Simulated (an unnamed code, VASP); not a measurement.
# Two plane-wave programs on InSe2

```
In Se
1.0
     3.83262    0.00000    0.00000
     0.00000    3.83262    0.00000
     0.00000    0.00000    9.33914
In Se
2 4
Direct
  0.06907 0.50000 0.70513
  0.56907 0.00000 0.29487
  0.05613 0.50000 0.36700
  0.55613 0.00000 0.63300
  0.84345 0.00000 0.99615
  0.34345 0.50000 0.00385
```

Change from the starting cell: mode 1 frozen in at -0.036 Å and mode 2 at -0.600 Å (largest displacements).

Alike in both runs: task single point; functional PBEsol; k mesh 10 × 10 × 4; occupations gaussian, width 0.15 eV; no spin polarisation.

|  | VASP | unnamed code |
| --- | --- | --- |
| version | VASP 6.6.1 | unnamed code |
| potentials or method | VASP PAW PBE potentials, release 64 (In_d, Se), cutoff 500 eV | scalar-relativistic, plane waves, PAW |
| valence electrons in the cell | 50 | 90 |

VASP gave:

| Quantity | Value |
| --- | --- |
| gap on the k mesh at the Fermi level (eV) | none |
| pressure (GPa) | 0.7 |
| traceless stress, the component that is largest in VASP (GPa) | 0.86 |
| rms of the force components (eV/Å) | 0.181 |

Question: What did the unnamed code give for the same quantities?

Answer: gap on the k mesh at the Fermi level (eV): none; pressure (GPa): 0.6; traceless stress, the component that is largest in VASP (GPa): 0.84; rms of the force components (eV/Å): 0.182.

VASP's potentials were made for PBE, not for PBEsol, and the unnamed code warns of the same on its side. Atom by atom the forces differ by 0.002 eV/Å (rms over components). A gap of «none» marks a metal or a gap that the smearing closes. VASP's potentials hold 50 valence electrons a cell and the unnamed code's 90, so a difference there can come from the potentials and not from the codes.

Cost of the runs:

- unnamed code: 25 s of wall time on 4 threads of an Arm Neoverse V2, started by `dft run input.yaml --threads 4 --pin off --max-ram 8192MiB --backend cpu --events-out ev --progress --plain --runs-dir out`.

Each time is that of a single run on a shared host, so it is rough. A run may also have computed things that aren't shown. The unnamed code was a development build.
